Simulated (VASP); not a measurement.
# Co3Si8Ni (P4/mmm) in VASP: single point with PBE

Aim: the single point of Co3Si8Ni with PBE.

All numbers are computed with VASP 6.6.1; they aren't measurements. Logs are shortened: lines on timing, memory, paths and dates and some standing lists are left out, and cuts for length are marked.

### Step 1. The cell of the first run

Symmetry: P4/mmm, No. 123, tetragonal system. Conventional cell: a = 3.795 Å, b = 3.795 Å, c = 10.757 Å, α = 90.00°, β = 90.00°, γ = 90.00°. Co (site symmetry 4/mmm) has 8 Si at 2.32 Å within 3.1 Å. Within 3.0 Å of Co (site symmetry 4mm) lie 8 Si at 2.30 to 2.34 Å. Si (site symmetry 2mm) has 4 Co at 2.32 to 2.34 Å and 6 Si at 2.66 to 2.68 Å within 3.1 Å. Si (site symmetry 2mm) has 2 Co at 2.30 Å and 2 Ni at 2.34 Å and 6 Si at 2.66 to 2.75 Å within 3.0 Å. Ni (site symmetry 4/mmm) has 8 Si at 2.34 Å within 3.1 Å.

### Step 2. Single point, PBE

File INCAR:

```
SYSTEM = Co3Si8Ni
PREC = Accurate
ENCUT = 520
EDIFF = 1E-6
ISMEAR = 0
SIGMA = 0.1
LREAL = .False.
LASPH = .True.
NELM = 80
ALGO = Normal
ISIF = 2
LWAVE = .False.
LCHARG = .False.
GGA = PE
NBANDS = 46
```

File KPOINTS:

```
Automatic mesh
0
Gamma
  10 10 4
  0 0 0
```

File POSCAR:

```
Co3Si8Ni
1.0
    3.7950918594      0.0000000000      0.0000000000
    0.0000000000      3.7950918594      0.0000000000
    0.0000000000      0.0000000000     10.7567551064
Co Si Ni
3 8 1
Direct
    0.0000000000      0.0000000000      0.0000000000
    0.5000000000      0.5000000000      0.2512993342
    0.5000000000      0.5000000000      0.7487006658
    0.5000000000      0.0000000000      0.1242070341
    0.0000000000      0.5000000000      0.3719500039
    0.5000000000      0.0000000000      0.6280499961
    0.0000000000      0.5000000000      0.8757929659
    0.5000000000      0.0000000000      0.3719500039
    0.0000000000      0.5000000000      0.6280499961
    0.5000000000      0.0000000000      0.8757929659
    0.0000000000      0.5000000000      0.1242070341
    0.0000000000      0.0000000000      0.5000000000
```

Potentials or basis: VASP PAW PBE potentials, release 64 (Co, Si, Ni).

On the command line:

```
> cat potpaw_PBE.64/Co/POTCAR potpaw_PBE.64/Si/POTCAR potpaw_PBE.64/Ni/POTCAR > POTCAR
> mpirun -np 1 vasp_std > vasp.out
```

OUTCAR:

```text
SYSTEM = Co3Si8Ni
   PREC = Accurate
   ENCUT = 520
   EDIFF = 1E-6
   ISMEAR = 0
   LREAL = .False.
   LASPH = .True.
   NELM = 80
   ISIF = 2
   GGA = PE

 ion  position               nearest neighbor table
   1  0.000  0.000  0.000-   4 2.32   7 2.32  10 2.32  11 2.32   7 2.32  11 2.32   4 2.32  10 2.32

   2  0.500  0.500  0.251-   5 2.30   8 2.30   8 2.30   5 2.30   4 2.34   4 2.34  11 2.34  11 2.34

   3  0.500  0.500  0.749-   6 2.30   9 2.30   6 2.30   9 2.30   7 2.34  10 2.34   7 2.34  10 2.34
[... 4 lines left out ...]
                             8 2.68   9 2.75
   6  0.500  0.000  0.628-   3 2.30   3 2.30  12 2.34  12 2.34  10 2.66   9 2.68   9 2.68   9 2.68
                             9 2.68   8 2.75
   7  0.000  0.500  0.876-   1 2.32   1 2.32   3 2.34   3 2.34   9 2.66  11 2.67  10 2.68  10 2.68
                            10 2.68  10 2.68
   8  0.500  0.000  0.372-   2 2.30   2 2.30  12 2.34  12 2.34   4 2.66   5 2.68   5 2.68   5 2.68
                             5 2.68   6 2.75
   9  0.000  0.500  0.628-   3 2.30   3 2.30  12 2.34  12 2.34   7 2.66   6 2.68   6 2.68   6 2.68
                             6 2.68   5 2.75
  10  0.500  0.000  0.876-   1 2.32   1 2.32   3 2.34   3 2.34   6 2.66   4 2.67   7 2.68   7 2.68
                             7 2.68   7 2.68
  11  0.000  0.500  0.124-   1 2.32   1 2.32   2 2.34   2 2.34   5 2.66   7 2.67   4 2.68   4 2.68
                             4 2.68   4 2.68
  12  0.000  0.000  0.500-   5 2.34   6 2.34   8 2.34   9 2.34   5 2.34   9 2.34   6 2.34   8 2.34

  LATTYP: Found a simple tetragonal cell.
 ALAT       =     3.7950918594
 C/A-ratio  =     2.8343859661

  Lattice vectors:

 A1 = (   3.7950918594,   0.0000000000,   0.0000000000)
 A2 = (   0.0000000000,   3.7950918594,   0.0000000000)
 A3 = (   0.0000000000,   0.0000000000,  10.7567551064)

Analysis of symmetry for initial positions (statically):
=====================================================================
 Subroutine PRICEL returns:
 Original cell was already a primitive cell.

 Routine SETGRP: Setting up the symmetry group for a
 simple tetragonal supercell.

 Subroutine GETGRP returns: Found 16 space group operations
 (whereof 16 operations were pure point group operations)
 out of a pool of 16 trial point group operations.

The static configuration has the point symmetry D_4h.

Analysis of symmetry for dynamics (positions and initial velocities):
=====================================================================
 Subroutine PRICEL returns:
 Original cell was already a primitive cell.

 Routine SETGRP: Setting up the symmetry group for a
 simple tetragonal supercell.

 Subroutine GETGRP returns: Found 16 space group operations
 (whereof 16 operations were pure point group operations)
 out of a pool of 16 trial point group operations.

The dynamic configuration has the point symmetry D_4h.

 Subroutine INISYM returns: Found 16 space group operations
 (whereof 16 operations are pure point group operations),
 and found     1 'primitive' translations

----------------------------------------------------------------------------------------

                                     Primitive cell

  volume of cell :     154.9266

  direct lattice vectors                    reciprocal lattice vectors
     3.795091859  0.000000000  0.000000000     0.263498233  0.000000000  0.000000000
     0.000000000  3.795091859  0.000000000     0.000000000  0.263498233  0.000000000
     0.000000000  0.000000000 10.756755106     0.000000000  0.000000000  0.092964838

  length of vectors
     3.795091859  3.795091859 10.756755106     0.263498233  0.263498233  0.092964838

  position of ions in fractional coordinates (direct lattice)
     0.000000000  0.000000000  0.000000000
     0.500000000  0.500000000  0.251299334
     0.500000000  0.500000000  0.748700666
     0.500000000  0.000000000  0.124207034
     0.000000000  0.500000000  0.371950004
     0.500000000  0.000000000  0.628049996
     0.000000000  0.500000000  0.875792966
     0.500000000  0.000000000  0.371950004
     0.000000000  0.500000000  0.628049996
     0.500000000  0.000000000  0.875792966
     0.000000000  0.500000000  0.124207034
     0.000000000  0.000000000  0.500000000

  ion indices of the primitive-cell ions
   primitive index   ion index
                 1           1
                 2           2
                 3           3
                 4           4
                 5           5
                 6           6
                 7           7
                 8           8
                 9           9
                10          10
                11          11
                12          12

----------------------------------------------------------------------------------------

 KPOINTS: Automatic mesh

Automatic generation of k-mesh.
 Grid dimensions read from file:
 generate k-points for:   10   10    4

 Generating k-lattice:

  Cartesian coordinates                     Fractional coordinates (reciprocal lattice)
     0.026349823  0.000000000  0.000000000     0.100000000  0.000000000  0.000000000
     0.000000000  0.026349823  0.000000000     0.000000000  0.100000000  0.000000000
     0.000000000  0.000000000  0.023241210     0.000000000  0.000000000  0.250000000

  Length of vectors
     0.026349823  0.026349823  0.023241210

  Shift w.r.t. Gamma in fractional coordinates (k-lattice)
     0.000000000  0.000000000  0.000000000

 Subroutine IBZKPT returns following result:
 ===========================================

 Found     63 irreducible k-points:

 Following reciprocal coordinates:
            Coordinates               Weight
  0.000000  0.000000  0.000000      1.000000
  0.100000  0.000000  0.000000      4.000000
  0.200000  0.000000  0.000000      4.000000
  0.300000  0.000000  0.000000      4.000000
  0.400000  0.000000  0.000000      4.000000
  0.500000  0.000000  0.000000      2.000000
[... 16 lines left out ...]
  0.100000  0.000000  0.250000      8.000000
  0.200000  0.000000  0.250000      8.000000
 [... further k-points ...]
   k-points           NKPTS =     63   k-points in BZ     NKDIM =     63   number of bands    NBANDS=     46
   number of dos      NEDOS =    301   number of ions     NIONS =     12
   total plane-waves  NPLWV =  62720
   dimension x,y,z NGX =    28 NGY =   28 NGZ =   80
   dimension x,y,z NGXF=    56 NGYF=   56 NGZF=  160
   ions per type =               3   8   1
   NGX,Y,Z   is equivalent  to a cutoff of  12.27, 12.27, 12.36 a.u.
   NGXF,Y,Z  is equivalent  to a cutoff of  24.53, 24.53, 24.73 a.u.
 SYSTEM =  Co3Si8Ni
   PREC   = accura    normal or accurate (medium, high low for compatibility)
   ISTART =      0    job   : 0-new  1-cont  2-samecut
   ICHARG =      2    charge: 1-file 2-atom 10-const
   ISPIN  =      1    spin polarized calculation?
   LNONCOLLINEAR =      F non collinear calculations
   LSORBIT =      F    spin-orbit coupling
   LASPH  =      T    aspherical Exc in radial PAW
   ENCUT  =  520.0 eV  38.22 Ry    6.18 a.u.   7.06  7.06 20.00*2*pi/ulx,y,z
   NELM   =     80;   NELMIN=  2; NELMDL= -5     # of ELM steps
   EDIFF  = 0.1E-05   stopping-criterion for ELM
   LREAL  =      F    real-space projection
   EDIFFG = 0.1E-04   stopping-criterion for IOM
   NSW    =      0    number of steps for IOM
   IBRION =     -1    ionic relax: 0-MD 1-quasi-New 2-CG
   NFREE  =      0    steps in history (QN), initial steepest desc. (CG)
   ISIF   =      2    stress and relaxation
   ISYM   =      2    0-nonsym 1-usesym 2-fastsym
   POTIM  = 0.5000    time-step for ionic-motion
   TEBEG  =    0.0;   TEEND  =   0.0 temperature during run
   PSTRESS=    0.0 pullay stress
   NELECT =      69.0000    total number of electrons
   NUPDOWN=      -1.0000    fix difference up-down
   EMIN   =  10.00;   EMAX   =-10.00  energy-range for DOS
   EFERMI =   0.00;   METHOD = LEGACY
   ISMEAR =     0;   SIGMA  =   0.10  broadening in eV -4-tet -1-fermi 0-gaus
   EFERMI_NEDOS =   21; number of points for ismear=-14 and -15
   IALGO  =     38    algorithm
   IMIX   =      4    mixing-type and parameters
     AMIX     =   0.40;   BMIX     =  1.00
     AMIX_MAG =   1.60;   BMIX_MAG =  1.00
  volume/ion in A,a.u.               =      12.91        87.12
  Fermi-wavevector in a.u.,A,eV,Ry     =   1.250209  2.362552 21.266208  1.563022
  Thomas-Fermi vector in A             =   2.384214
   LORBIT       =      0    0 simple, 1 ext, 2 COOP (PROOUT), +10 PAW based schemes
   GGA     = PE    functional components
   LHFCALC =     F    Hartree Fock is set to
   AEXX    =    0.0000 exact exchange contribution
   IVDW    =     0    specifies the selected vdW correction
   LEPSILON=     F    determine dielectric tensor
   LRPA    =     F    only Hartree local field effects (RPA)
 non-spin polarized calculation
 Gauss-broadening in eV      SIGMA  =   0.10
  energy-cutoff  :      520.00
  volume of cell :      154.93
 maximum number of plane-waves:      4210
   NGX = 15   NGY = 15   NGZ = 41

 number of electron      69.0000008 magnetization

 Free energy of the ion-electron system (eV)
  ---------------------------------------------------
  ext. energy  EPLUGINS =         0.00000000
  ---------------------------------------------------
  free energy    TOTEN  =       -75.51210503 eV

  energy without entropy =      -75.49525779  energy(sigma->0) =      -75.50368141

 E-fermi :  10.0968     XC(G=0): -11.7006

 val. band max:       10.0917260179   @ k =   0.4000   0.1000   0.5000
 cond. band min:      10.1042048875   @ k =   0.3000   0.1000   0.0000
 fundamental gap:      0.0124788695
 Fermi energy:        10.0968353244

 k-point     1 :       0.0000    0.0000    0.0000
  band No.  band energies     occupation
      1      -3.1401      2.00000
      2      -1.9240      2.00000
      3      -1.8753      2.00000
      4       0.8939      2.00000
      5       2.7641      2.00000
      6       3.5164      2.00000
[... 1165 lines left out ...]
     45      14.4083      0.00000
     46      14.4279      0.00000

 [... further k-points ...]

------------------------ aborting loop because EDIFF is reached ----------------------------------------

  FORCE on cell =-STRESS in cart. coord.  units (eV):
  Direction    XX          YY          ZZ          XY          YZ          ZX
  --------------------------------------------------------------------------------------
  -------------------------------------------------------------------------------------
  Total       -0.0814944     -0.0814944     -0.0739464      0.0000000     -0.0000000      0.0000000
  in kB       -0.8427768     -0.8427768     -0.7647191      0.0000000     -0.0000000      0.0000000
  external PRESSURE =      -0.8167576 kB  Pullay stress =       0.0000000 kB

 VOLUME and BASIS-vectors are now :
 -----------------------------------------------------------------------------
  energy-cutoff  :      520.00
  volume of cell :      154.93
      direct lattice vectors                 reciprocal lattice vectors
     3.795091859  0.000000000  0.000000000     0.263498233  0.000000000  0.000000000
     0.000000000  3.795091859  0.000000000     0.000000000  0.263498233  0.000000000
     0.000000000  0.000000000 10.756755106     0.000000000  0.000000000  0.092964838

 POSITION                                       TOTAL-FORCE (eV/Angst)
 -----------------------------------------------------------------------------------
      0.00000      0.00000      0.00000         0.000000      0.000000      0.000000
      1.89755      1.89755      2.70317         0.000000     -0.000000     -0.007211
      1.89755      1.89755      8.05359        -0.000000     -0.000000      0.007211
      1.89755      0.00000      1.33606         0.000000      0.000000      0.004582
      0.00000      1.89755      4.00098         0.000000      0.000000     -0.001862
      1.89755      0.00000      6.75578         0.000000      0.000000      0.001862
      0.00000      1.89755      9.42069         0.000000      0.000000     -0.004582
      1.89755      0.00000      4.00098         0.000000      0.000000     -0.001862
      0.00000      1.89755      6.75578         0.000000      0.000000      0.001862
      1.89755      0.00000      9.42069         0.000000      0.000000     -0.004582
      0.00000      1.89755      1.33606         0.000000      0.000000      0.004582
      0.00000      0.00000      5.37838         0.000000      0.000000      0.000000
 -----------------------------------------------------------------------------------
    total drift:                                0.000000      0.000000      0.000000

  FREE ENERGIE OF THE ION-ELECTRON SYSTEM (eV)
  ---------------------------------------------------
  free  energy   TOTEN  =       -75.5121050308 eV

  energy  without entropy=      -75.4952577947  energy(sigma->0) =      -75.50368141
```

Wall time 15 min (1 thread of Intel Xeon 8259CL, shared host); peak memory 0.5 GiB.

Results:

* Free energy: -75.5121 eV
* Pressure: -0.1 GPa
* Largest force: 0.007 eV/Å
* Band gap on the k mesh: zero (an odd number of electrons rules out a gap without spin polarisation)

Forces in eV/Å, atoms in the order of the input:
```
Co   0.000  0.000  0.000
Co   0.000  0.000 -0.007
Co   0.000  0.000  0.007
Si   0.000  0.000  0.005
Si   0.000  0.000 -0.002
Si   0.000  0.000  0.002
Si   0.000  0.000 -0.005
Si   0.000  0.000 -0.002
Si   0.000  0.000  0.002
Si   0.000  0.000 -0.005
Si   0.000  0.000  0.005
Ni   0.000  0.000  0.000
```

Caveat: the run has no spin polarisation.
